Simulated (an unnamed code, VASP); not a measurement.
HfO2 in VASP and in the unnamed code

File INCAR:

```
SYSTEM = HfO2
PREC = Accurate
ENCUT = 600
EDIFF = 1E-6
ISMEAR = -1
SIGMA = 0.05
LREAL = .False.
LASPH = .True.
NELM = 60
ALGO = Normal
ISIF = 3
LWAVE = .False.
LCHARG = .False.
GGA = CA
IBRION = 2
NSW = 80
EDIFFG = -0.02
```

File KPOINTS:

```
Automatic mesh
0
Gamma
  4 4 4
  0 0 0
```

The input POSCAR:

```
HfO2
1.0
    5.1180000000      0.0000000000      0.0000000000
    0.0000000000      5.1857000000      0.0000000000
   -0.8586630598      0.0000000000      5.2138671406
Hf O
4 8
Direct
    0.2755000000      0.4603000000      0.7080000000
    0.7245000000      0.9603000000      0.7920000000
    0.7245000000      0.5397000000      0.2920000000
    0.2755000000      0.0397000000      0.2080000000
    0.0742000000      0.1684000000      0.8467000000
    0.9258000000      0.6684000000      0.6533000000
    0.9258000000      0.8316000000      0.1533000000
    0.0742000000      0.3316000000      0.3467000000
    0.4487000000      0.7419000000      0.9801000000
    0.5513000000      0.2419000000      0.5199000000
    0.5513000000      0.2581000000      0.0199000000
    0.4487000000      0.7581000000      0.4801000000
```

Contents of input.yaml:

```yaml
crystal:
  lattice:
    - [5.118, 0.0, 0.0]
    - [0.0, 5.1857, 0.0]
    - [-0.8586630598, 0.0, 5.2138671406]
  atoms:
    - { symbol: Hf, position: [0.2755, 0.4603, 0.708] }
    - { symbol: Hf, position: [0.7245, 0.9603, 0.792] }
    - { symbol: Hf, position: [0.7245, 0.5397, 0.292] }
    - { symbol: Hf, position: [0.2755, 0.0397, 0.208] }
    - { symbol: O, position: [0.0742, 0.1684, 0.8467] }
    - { symbol: O, position: [0.9258, 0.6684, 0.6533] }
    - { symbol: O, position: [0.9258, 0.8316, 0.1533] }
    - { symbol: O, position: [0.0742, 0.3316, 0.3467] }
    - { symbol: O, position: [0.4487, 0.7419, 0.9801] }
    - { symbol: O, position: [0.5513, 0.2419, 0.5199] }
    - { symbol: O, position: [0.5513, 0.2581, 0.0199] }
    - { symbol: O, position: [0.4487, 0.7581, 0.4801] }
kpoints:
  mp_grid: { grid: [4, 4, 4] }
scf:
  occupations: { method: fermi_dirac, width: 0.05 }
hamiltonian:
  xc: lda
  pseudopotentials: { kind: all_electron, lapw: { basis_error: 0.002 } }
output:
  forces: true
  stress: true
relax:
  f_tol: 0.02
  max_steps: 60
  cell: {}
```

Alike in both runs: task relaxation of cell and atoms; functional LDA; k mesh 4 × 4 × 4; occupations fermi-dirac, width 0.05 eV; no spin polarisation.

```csv
,VASP,unnamed code
version,VASP 6.6.1,unnamed code
potentials or method,"VASP PAW LDA potentials, release 64 (Hf_pv, O), cutoff 600 eV","all-electron LAPW, scalar-relativistic"
```

|  | VASP | unnamed code | unnamed code less VASP |
| --- | --- | --- | --- |
| relaxed volume (Å³/atom) | 11.00 | 11.13 | +0.131 |
| relaxed length of the cell vector where the two differ most in proportion (Å) | 5.190 | 5.216 | +0.0261 |

LDA's correlation is that of Perdew and Zunger in VASP and of Perdew and Wang (1992) in the unnamed code. The unnamed code ran all-electron here, and VASP with PAW potentials.

Spin-orbit coupling is off throughout. Noted on the unnamed code's run: the k mesh is thin for a metal, which can move the energy by tens of meV per atom.

Cost of the runs:

|  | VASP | unnamed code |
| --- | --- | --- |
| wall time | not given | 143 s |
| run on | 1 core | 8 threads |
| processor | Intel Xeon 8259CL | Intel Xeon 6975P-C (Granite Rapids) |
| launch command | `mpirun -np 1 vasp_std > vasp.out` | `dft run input.yaml --threads 8 --pin off --max-ram 24576MiB --backend cpu --events-out ev --progress --plain --runs-dir out` |

Each time is that of a single run on a shared host, so it is rough. The unnamed code's time covers its whole relaxation, of 7 steps. The unnamed code was a development build. These times show the scale of the cost.
